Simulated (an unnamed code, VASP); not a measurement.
One calculation of Yb, two programs

```xyz
2
Lattice="3.6839 0.0000 0.0000 -1.8420 3.1904 0.0000 0.0000 0.0000 6.0465" Properties=species:S:1:pos:R:3 pbc="T T T"
Yb    0.0000    2.1269    1.5116
Yb    1.8420    1.0635    4.5349
```

Alike in both runs: functional PBE; k mesh 9 × 9 × 5; occupations fermi-dirac, width 0.1 eV; no spin polarisation.

The unnamed code relaxed the structure, and its values are those at the end. VASP's run is a single point on that final structure, the one shown.

|  | VASP | unnamed code |
| --- | --- | --- |
| version | VASP 6.6.1 | unnamed code |
| potentials or method | VASP PAW PBE potentials, release 64 (Yb) | plane waves (420 eV) with PAW, scalar-relativistic |
| plane-wave cutoff (eV) | 520 | 420 |
| valence electrons in the cell | 48 | 48 |

VASP gave:

- pressure (GPa): -0.6

**Question.** Estimate the unnamed code's values.

**Answer.** Pressure (GPa): 0.0.

Spin-orbit coupling is off throughout.
